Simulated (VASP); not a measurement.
Set up this calculation in VASP 6.6.1, as the native input.

- Task: single point
- Functional: PBE
- Potentials or basis: VASP PAW PBE potentials, release 64 (Be, S)
- Cutoff: 600 eV
- k mesh: 4 × 4 × 4
- Occupations: gaussian, width 0.2 eV
- Spin: no spin polarisation
- Dipole correction: no
- Further INCAR settings: ALGO = Normal; EDIFF = 1e-06; NBANDS = 18

The structure of Be6S lies in POSCAR:

```
Be6S
1.0
    0.0000000000      3.6092773894      3.6092773894
    3.6092773894      0.0000000000      3.6092773894
    3.6092773894      3.6092773894      0.0000000000
Be S
6 1
Direct
    0.7108841606      0.2891158394      0.2891158394
    0.2891158394      0.7108841606      0.7108841606
    0.2891158394      0.7108841606      0.2891158394
    0.7108841606      0.2891158394      0.7108841606
    0.2891158394      0.2891158394      0.7108841606
    0.7108841606      0.7108841606      0.2891158394
    0.0000000000      0.0000000000      0.0000000000
```

The cell was generated, and may not be a known phase.

The input as run:

INCAR

```
SYSTEM = Be6S
ALGO     = Normal         ! electronic algorithm
EDIFF    = 1E-6           ! SCF threshold, eV
ENCUT    = 600            ! plane-wave cutoff, eV
GGA      = PE             ! functional
GGA_COMPAT= .FALSE.      
ISIF     = 2              ! what is computed and relaxed
ISMEAR   = 0              ! smearing method
LASPH    = .TRUE.         ! aspherical terms in the spheres
LCHARG   = .FALSE.        ! write CHGCAR
LREAL    = .FALSE.        ! projectors in reciprocal space
LWAVE    = .FALSE.        ! write WAVECAR
NBANDS   = 18             ! bands
NELM     = 120            ! most SCF steps
PREC     = Accurate       ! precision mode
SIGMA    = 0.2            ! smearing width, eV
```

KPOINTS

```
k-points
0
G
  4 4 4
  0 0 0
```

Potentials or basis: VASP PAW PBE potentials, release 64 (Be, S).

Launch:

```console
$ cat potpaw_PBE.64/Be/POTCAR potpaw_PBE.64/S/POTCAR > POTCAR
$ mpirun -np 1 vasp_std > vasp.out
```

It gave:

```yaml
Pressure: 0.2 GPa
Largest_force: 0.016 eV/Å
Band_gap_on_the_k_mesh: zero (bands 9 and 10 overlap by 1.45 eV)
```

Caveat: the k points lie up to 0.38 Å⁻¹ apart, too coarse for converged energies and pressures of a metal.

Wall time 24 s on 1 thread of Intel Xeon 8481C, with other jobs on the host, peak memory 0.24 GiB.
